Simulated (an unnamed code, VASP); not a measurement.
# LuTa2: VASP beside the unnamed code

The input INCAR:

```
ALGO     = Fast           # electronic algorithm
EDIFF    = 1E-6           # SCF threshold, eV
ENCUT    = 520            # plane-wave cutoff, eV
GGA      = PE             # functional
ISIF     = 2              # what is computed and relaxed
ISMEAR   = 0              # smearing method
LASPH    = True           # aspherical terms in the spheres
LCHARG   = False          # write CHGCAR
LREAL    = False          # projectors in reciprocal space
LWAVE    = False          # write WAVECAR
NBANDS   = 56             # bands
NELM     = 60             # most SCF steps
PREC     = Accurate       # precision mode
SIGMA    = 0.1            # smearing width, eV
```

File KPOINTS:

```
k-points
0
Gamma
  4 4 4
```

Contents of POSCAR:

```
LuTa2
1.0
    0.0000000000      3.8774993500      3.8774993500
    3.8774993500      0.0000000000      3.8774993500
    3.8774993500      3.8774993500      0.0000000000
Lu Ta
2 4
Direct
    0.0000000000      0.0000000000      0.0000000000
    0.2500000000      0.2500000000      0.2500000000
    0.6250000000      0.6250000000      0.6250000000
    0.1250000000      0.6250000000      0.6250000000
    0.6250000000      0.1250000000      0.6250000000
    0.6250000000      0.6250000000      0.1250000000
```

Input for the unnamed code:

```yaml
crystal:
  lattice:
    - [0.0, 3.87749935, 3.87749935]
    - [3.87749935, 0.0, 3.87749935]
    - [3.87749935, 3.87749935, 0.0]
  atoms:
    - { symbol: Lu, position: [0.0, 0.0, 0.0] }
    - { symbol: Lu, position: [0.25, 0.25, 0.25] }
    - { symbol: Ta, position: [0.625, 0.625, 0.625] }
    - { symbol: Ta, position: [0.125, 0.625, 0.625] }
    - { symbol: Ta, position: [0.625, 0.125, 0.625] }
    - { symbol: Ta, position: [0.625, 0.625, 0.125] }
basis:
  ecutwfc: 420
kpoints:
  mp_grid: { grid: [4, 4, 4] }
hamiltonian:
  xc: pbe
scf:
  occupations: { method: gaussian, width: 0.1 }
  lower_state_search: "off"
output:
  forces: true
  stress: true
  eigenvalues: true
```

Change from the starting cell: species swapped into the HfFe2 type (Fd-3m, No. 227).

Alike in both runs: task single point; functional PBE; k mesh 4 × 4 × 4; occupations gaussian, width 0.1 eV; no spin polarisation.

|  | VASP | unnamed code |
| --- | --- | --- |
| version | VASP 6.6.1 | unnamed code |
| potentials or method | VASP PAW PBE potentials, release 64 (Lu, Ta_pv) | scalar-relativistic, plane waves, PAW |
| plane-wave cutoff (eV) | 520 | 420 |
| valence electrons in the cell | 94 | 102 |

```tsv
	VASP	unnamed code	unnamed code less VASP
gap on the k mesh at the Fermi level (eV)	none	none	-
pressure (GPa)	16.3	16.5	+0.20
```

A gap of «none» marks a metal or a gap that the smearing closes. With one functional, cell and mesh, what is left measures potentials, basis and numerics. VASP's potentials hold 94 valence electrons a cell and the unnamed code's 102, so a difference there can come from the potentials and not from the codes.

Neither program's run includes spin-orbit coupling.

Cost of the runs:

- unnamed code: 4.1 s of wall time on 1 thread of an Arm Neoverse V2, started by `dft run input.yaml --threads 1 --pin off --max-ram 2560MiB --backend cpu --events-out ev --progress --plain --runs-dir out`.

Each time is that of a single run on a shared host, so it is rough. A time includes anything else that the run computed. The unnamed code was a development build.
